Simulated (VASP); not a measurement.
# AlCo in VASP: a series of runs

Runs on AlCo. Level: PBE. Tasks: single point, relaxation of cell and atoms.

Program: VASP 6.6.1. These are calculated values, not measurements. Logs are shortened: lines on timing, memory, paths and dates and some standing lists are left out, and cuts for length are marked.

### Step 1. The cell of the first run

The typed cell holds 8 atoms: a = 2.852 Å, b = 5.703 Å, c = 5.704 Å, α = 89.99°, β = 90.01°, γ = 89.99°.

### Step 2. Single point, PBE

Contents of INCAR:

```
PREC = Accurate
ENCUT = 520
EDIFF = 1E-6
ISMEAR = 0
SIGMA = 0.1
LREAL = F
LASPH = T
NELM = 100
ALGO = Fast
ISIF = 2
LWAVE = F
LCHARG = F
GGA = PE
NBANDS = 34
```

Contents of KPOINTS:

```
Automatic mesh
0
Gamma
  8 4 4
```

Contents of POSCAR:

```
AlCo
1.0
    2.8521089669      0.0001749817     -0.0003699634
    0.0003555867      5.7033865438      0.0002979889
   -0.0007466956      0.0002964667      5.7035055463
Al Co
4 4
Direct
    0.5000019957      0.2500011580      0.2499992809
    0.4999964841      0.2499984081      0.7499988509
    0.4999931259      0.7499989737      0.2499988629
    0.5000100330      0.7499996552      0.7499998366
   -0.0000028328      0.5000011609      0.5000007126
    0.9999995589      0.4999986006      0.9999990556
    0.0000019601      1.0000014317      0.5000014082
   -0.0000003249      0.0000006119      0.0000019923
```

Potentials or basis: VASP PAW PBE potentials, release 64 (Al, Co).

Command:

```sh
> cat potpaw_PBE.64/Al/POTCAR potpaw_PBE.64/Co/POTCAR > POTCAR
> mpirun -np 1 vasp_std > vasp.out
```

OUTCAR:

```text
PREC = Accurate
   ENCUT = 520
   EDIFF = 1E-6
   ISMEAR = 0
   LREAL = F
   LASPH = T
   NELM = 100
   ISIF = 2
   GGA = PE

 ion  position               nearest neighbor table
   1  0.500  0.250  0.250-   6 2.47   7 2.47   8 2.47   5 2.47   8 2.47   5 2.47   6 2.47   7 2.47
                             3 2.85   3 2.85   2 2.85   2 2.85
   2  0.500  0.250  0.750-   5 2.47   8 2.47   7 2.47   6 2.47   7 2.47   6 2.47   8 2.47   5 2.47
                             4 2.85   4 2.85   1 2.85   1 2.85
   3  0.500  0.750  0.250-   8 2.47   5 2.47   6 2.47   7 2.47   7 2.47   6 2.47   5 2.47   8 2.47
                             1 2.85   1 2.85   4 2.85   4 2.85
   4  0.500  0.750  0.750-   6 2.47   7 2.47   8 2.47   5 2.47   5 2.47   7 2.47   8 2.47   6 2.47
                             2 2.85   2 2.85   3 2.85   3 2.85
   5  1.000  0.500  0.500-   2 2.47   3 2.47   1 2.47   4 2.47   4 2.47   1 2.47   3 2.47   2 2.47
                             7 2.85   7 2.85   6 2.85   6 2.85
   6  1.000  0.500  1.000-   4 2.47   1 2.47   3 2.47   2 2.47   2 2.47   3 2.47   1 2.47   4 2.47
                             8 2.85   8 2.85   5 2.85   5 2.85
   7  0.000  0.000  0.500-   1 2.47   4 2.47   2 2.47   3 2.47   2 2.47   3 2.47   4 2.47   1 2.47
                             5 2.85   5 2.85   8 2.85   8 2.85
   8  1.000  0.000  0.000-   3 2.47   2 2.47   4 2.47   1 2.47   1 2.47   4 2.47   2 2.47   3 2.47
                             6 2.85   6 2.85   7 2.85   7 2.85

  LATTYP: Found a base centered monoclinic cell.
 ALAT       =    24.8581859505
 B/A-ratio  =     0.3244931516
 C/A-ratio  =     0.3441188635
 COS(beta)  =    -0.9941312828

  Lattice vectors:

 A1 = (  -2.8502599890,   5.7026186287, -11.4063431403)
 A2 = (  -2.8506510979,  11.4063016392,  -5.7025396051)
 A3 = (   2.8510066846,  -5.7029150954,   5.7028375940)

Analysis of symmetry for initial positions (statically):
=====================================================================
 Subroutine PRICEL returns:
 Original cell was already a primitive cell.

 Routine SETGRP: Setting up the symmetry group for a
 base centered monoclinic supercell.

 Subroutine GETGRP returns: Found  1 space group operations
 (whereof  1 operations were pure point group operations)
 out of a pool of  4 trial point group operations.

The static configuration has the point symmetry C_1 .

Analysis of symmetry for dynamics (positions and initial velocities):
=====================================================================
 Subroutine PRICEL returns:
 Original cell was already a primitive cell.

 Routine SETGRP: Setting up the symmetry group for a
 base centered monoclinic supercell.

 Subroutine GETGRP returns: Found  1 space group operations
 (whereof  1 operations were pure point group operations)
 out of a pool of  4 trial point group operations.

The dynamic configuration has the point symmetry C_1 .

 Subroutine INISYM returns: Found  1 space group operations
 (whereof  1 operations are pure point group operations),
 and found     1 'primitive' translations

----------------------------------------------------------------------------------------

                                     Primitive cell

  volume of cell :      92.7771

  direct lattice vectors                    reciprocal lattice vectors
     2.852108967  0.000174982 -0.000369963     0.350617747 -0.000021862  0.000045904
     0.000355587  5.703386544  0.000297989    -0.000010758  0.175334426 -0.000009115
    -0.000746696  0.000296467  5.703505546     0.000022744 -0.000009162  0.175330770

  length of vectors
     2.852108996  5.703386563  5.703505603     0.350617751  0.175334427  0.175330772

  position of ions in fractional coordinates (direct lattice)
     0.500001996  0.250001158  0.249999281
     0.499996484  0.249998408  0.749998851
     0.499993126  0.749998974  0.249998863
     0.500010033  0.749999655  0.749999837
     0.999997167  0.500001161  0.500000713
     0.999999559  0.499998601  0.999999056
     0.000001960  0.000001432  0.500001408
     0.999999675  0.000000612  0.000001992

  ion indices of the primitive-cell ions
   primitive index   ion index
                 1           1
                 2           2
                 3           3
                 4           4
                 5           5
                 6           6
                 7           7
                 8           8

----------------------------------------------------------------------------------------

 KPOINTS: Automatic mesh

Automatic generation of k-mesh.
 Grid dimensions read from file:
 generate k-points for:    8    4    4

 Generating k-lattice:

  Cartesian coordinates                     Fractional coordinates (reciprocal lattice)
     0.043827218 -0.000002733  0.000005738     0.125000000  0.000000000  0.000000000
    -0.000002690  0.043833607 -0.000002279     0.000000000  0.250000000  0.000000000
     0.000005686 -0.000002291  0.043832693     0.000000000  0.000000000  0.250000000

  Length of vectors
     0.043827219  0.043833607  0.043832693

  Shift w.r.t. Gamma in fractional coordinates (k-lattice)
     0.000000000  0.000000000  0.000000000

 Subroutine IBZKPT returns following result:
 ===========================================

 Found     68 irreducible k-points:

 Following reciprocal coordinates:
            Coordinates               Weight
  0.000000  0.000000  0.000000      1.000000
  0.125000 -0.000000  0.000000      2.000000
  0.250000 -0.000000  0.000000      2.000000
  0.375000 -0.000000  0.000000      2.000000
  0.500000 -0.000000  0.000000      1.000000
 -0.000000  0.250000 -0.000000      2.000000
[... 16 lines left out ...]
  0.500000 -0.000000  0.250000      2.000000
 -0.375000  0.000000  0.250000      2.000000
 [... further k-points ...]
   k-points           NKPTS =     68   k-points in BZ     NKDIM =     68   number of bands    NBANDS=     34
   number of dos      NEDOS =    301   number of ions     NIONS =      8
   total plane-waves  NPLWV =  42336
   dimension x,y,z NGX =    24 NGY =   42 NGZ =   42
   dimension x,y,z NGXF=    48 NGYF=   84 NGZF=   84
   ions per type =               4   4
   NGX,Y,Z   is equivalent  to a cutoff of  13.99, 12.24, 12.24 a.u.
   NGXF,Y,Z  is equivalent  to a cutoff of  27.98, 24.48, 24.48 a.u.
 SYSTEM =  unknown system
   PREC   = accura    normal or accurate (medium, high low for compatibility)
   ISTART =      0    job   : 0-new  1-cont  2-samecut
   ICHARG =      2    charge: 1-file 2-atom 10-const
   ISPIN  =      1    spin polarized calculation?
   LNONCOLLINEAR =      F non collinear calculations
   LSORBIT =      F    spin-orbit coupling
   LASPH  =      T    aspherical Exc in radial PAW
   ENCUT  =  520.0 eV  38.22 Ry    6.18 a.u.   5.30 10.60 10.60*2*pi/ulx,y,z
   NELM   =    100;   NELMIN=  2; NELMDL= -5     # of ELM steps
   EDIFF  = 0.1E-05   stopping-criterion for ELM
   LREAL  =      F    real-space projection
   EDIFFG = 0.1E-04   stopping-criterion for IOM
   NSW    =      0    number of steps for IOM
   IBRION =     -1    ionic relax: 0-MD 1-quasi-New 2-CG
   NFREE  =      0    steps in history (QN), initial steepest desc. (CG)
   ISIF   =      2    stress and relaxation
   ISYM   =      2    0-nonsym 1-usesym 2-fastsym
   POTIM  = 0.5000    time-step for ionic-motion
   TEBEG  =    0.0;   TEEND  =   0.0 temperature during run
   PSTRESS=    0.0 pullay stress
   NELECT =      48.0000    total number of electrons
   NUPDOWN=      -1.0000    fix difference up-down
   EMIN   =  10.00;   EMAX   =-10.00  energy-range for DOS
   EFERMI =   0.00;   METHOD = LEGACY
   ISMEAR =     0;   SIGMA  =   0.10  broadening in eV -4-tet -1-fermi 0-gaus
   EFERMI_NEDOS =   21; number of points for ismear=-14 and -15
   IALGO  =     68    algorithm
   IMIX   =      4    mixing-type and parameters
     AMIX     =   0.40;   BMIX     =  1.00
     AMIX_MAG =   1.60;   BMIX_MAG =  1.00
  volume/ion in A,a.u.               =      11.60        78.26
  Fermi-wavevector in a.u.,A,eV,Ry     =   1.314241  2.483555 23.500380  1.727229
  Thomas-Fermi vector in A             =   2.444508
   LORBIT       =      0    0 simple, 1 ext, 2 COOP (PROOUT), +10 PAW based schemes
   GGA     = PE    functional components
   LHFCALC =     F    Hartree Fock is set to
   AEXX    =    0.0000 exact exchange contribution
   IVDW    =     0    specifies the selected vdW correction
   LEPSILON=     F    determine dielectric tensor
   LRPA    =     F    only Hartree local field effects (RPA)
 non-spin polarized calculation
 RMM-DIIS sequential band-by-band and
 Gauss-broadening in eV      SIGMA  =   0.10
  energy-cutoff  :      520.00
  volume of cell :       92.78
 maximum number of plane-waves:      2526
 NGX is ok and might be reduce to    24

 number of electron      48.0000015 magnetization

 Free energy of the ion-electron system (eV)
  ---------------------------------------------------
  ext. energy  EPLUGINS =         0.00000000
  ---------------------------------------------------
  free energy    TOTEN  =       -47.94131582 eV

  energy without entropy =      -47.92159412  energy(sigma->0) =      -47.93145497

 E-fermi :  10.5403     XC(G=0): -12.2559

 val. band max:       10.4872922021   @ k =   0.0000  -0.0000   0.2500
 cond. band min:      10.5762097225   @ k =   0.5000   0.2500   0.2500
 fundamental gap:      0.0889175204
 Fermi energy:        10.5402711276

 k-point     1 :       0.0000    0.0000    0.0000
  band No.  band energies     occupation
      1      -0.5126      2.00000
      2       3.7643      2.00000
      3       3.7646      2.00000
      4       3.9345      2.00000
      5       3.9345      2.00000
      6       5.3047      2.00000
[... 26 lines left out ...]
     33      18.9464      0.00000
     34      18.9507      0.00000
[... 820 lines left out ...]
      4       5.9611      2.00000
      5       6.0940      2.00000
      6       6.5002      2.00000
[... 26 lines left out ...]
     33      15.1749      0.00000
     34      15.8379      0.00000

 [... further k-points ...]

------------------------ aborting loop because EDIFF is reached ----------------------------------------

  FORCE on cell =-STRESS in cart. coord.  units (eV):
  Direction    XX          YY          ZZ          XY          YZ          ZX
  --------------------------------------------------------------------------------------
  -------------------------------------------------------------------------------------
  Total       -0.0103187      0.0027412      0.0009580     -0.0101491     -0.0085315      0.0213534
  in kB       -0.1781953      0.0473382      0.0165430     -0.1752660     -0.1473320      0.3687544
  external PRESSURE =      -0.0381047 kB  Pullay stress =       0.0000000 kB

 VOLUME and BASIS-vectors are now :
 -----------------------------------------------------------------------------
  energy-cutoff  :      520.00
  volume of cell :       92.78
      direct lattice vectors                 reciprocal lattice vectors
     2.852108967  0.000174982 -0.000369963     0.350617747 -0.000021862  0.000045904
     0.000355587  5.703386544  0.000297989    -0.000010758  0.175334426 -0.000009115
    -0.000746696  0.000296467  5.703505546     0.000022744 -0.000009162  0.175330770

 POSITION                                       TOTAL-FORCE (eV/Angst)
 -----------------------------------------------------------------------------------
      1.42596      1.42601      1.42576        -0.000046     -0.000089      0.000097
      1.42557      1.42615      4.27751         0.000066      0.000030      0.000048
      1.42611      4.27770      1.42591         0.000144      0.000116      0.000096
      1.42579      4.27785      4.27767        -0.000231      0.000092      0.000022
      2.85191      2.85202      2.85154         0.000088     -0.000055     -0.000049
      2.85154      2.85216      5.70328         0.000010      0.000070      0.000010
     -0.00037      0.00016      2.85176        -0.000054     -0.000108     -0.000124
      2.85211      0.00018     -0.00036         0.000024     -0.000057     -0.000100
 -----------------------------------------------------------------------------------
    total drift:                                0.000000      0.000000     -0.000000

  FREE ENERGIE OF THE ION-ELECTRON SYSTEM (eV)
  ---------------------------------------------------
  free  energy   TOTEN  =       -47.9413158224 eV

  energy  without entropy=      -47.9215941246  energy(sigma->0) =      -47.93145497
```

Run time: 3.4 min. Hardware: 1 thread of Intel Xeon Platinum 8375C at 2.90GHz (Ice Lake), shared host; peak memory 0.31 GiB.

What came out:

| Property | Result |
| --- | --- |
| Free energy | -47.9413 eV |
| Pressure | 0.0 GPa |
| Band gap on the k mesh | zero (bands 24 and 25 overlap by 0.35 eV) |

Caveat: the run has no spin polarisation. Spin polarisation is off, so any magnetic state and its effect on volume and gap are missing.

### Step 3. Relaxation of cell and atoms, PBE

Contents of INCAR:

```
SYSTEM = AlCo
PREC = Accurate ; ENCUT = 600
EDIFF = 1E-6 ; ISMEAR = 0
SIGMA = 0.1 ; LREAL = .False.
LASPH = .True. ; NELM = 60
ALGO = Fast ; ISIF = 3
LWAVE = .False. ; LCHARG = .False.
GGA = PE ; IBRION = 2
NSW = 100 ; EDIFFG = -0.01
```

Contents of KPOINTS:

```
regular mesh
0
Gamma
  20 20 20
  0 0 0
```

Contents of POSCAR:

```
AlCo
1.0
    2.8533059060      0.0000000000      0.0000000000
    0.0000000000      2.8533059060      0.0000000000
    0.0000000000      0.0000000000      2.8533059060
Al Co
1 1
Direct
    0.5000000000      0.5000000000      0.5000000000
    0.0000000000      0.0000000000      0.0000000000
```

Potentials or basis: VASP PAW PBE potentials, release 64 (Al, Co).

Command:

```sh
> cat potpaw_PBE.64/Al/POTCAR potpaw_PBE.64/Co/POTCAR > POTCAR
> mpirun -np 1 vasp_std > vasp.out
```

It took 82 s on 1 thread of Intel Xeon Platinum 8375C at 2.90GHz (Ice Lake), shared host; peak memory 0.22 GiB.

It converged, with:

```yaml
Free_energy: -11.9905 eV
Relaxed_volume: 11.59 Å³/atom
Relaxed_cell: a = 2.851 Å, b = 2.851 Å, c = 2.851 Å, α = 90.00°, β = 90.00°, γ = 90.00°
Space_group_after_relaxing_to_0.1_Å: Pm-3m (No. 221)
Energy_gained_by_relaxing: 0.0 meV/atom
Ionic_steps: 3
Pressure_after_relaxing: 0.0 GPa
Band_gap_on_the_k_mesh: zero (bands 6 and 7 overlap by 2.63 eV)
```

Final structure:
```
Al Co
1.0
     2.85134    0.00000    0.00000
     0.00000    2.85134    0.00000
     0.00000    0.00000    2.85134
Al Co
1 1
Direct
  0.50000 0.50000 0.50000
  0.00000 0.00000 0.00000
```

Levels at points of the mesh, in eV from the Fermi level:
| k point | band 4 | band 5 | band 6 | band 7 | band 8 | band 9 |
| --- | --- | --- | --- | --- | --- | --- |
| (0.00, 0.00, 0.00) | -0.85 | -0.85 | -0.85 | 5.95 | 5.95 | 5.95 |
| (0.50, 0.00, 0.00) | -1.72 | -1.72 | -0.74 | 0.17 | 8.39 | 10.60 |
| (0.50, 0.50, 0.00) | -2.68 | -1.51 | -1.51 | -0.25 | 2.41 | 3.43 |
| (0.50, 0.50, 0.50) | -0.21 | -0.21 | 2.38 | 2.38 | 2.38 | 4.09 |

Caveat: the run has no spin polarisation. Spin polarisation is off, so any magnetic state and its effect on volume and gap are missing.

The gap in the log of VASP goes by the Fermi energy; the results here count the filled bands.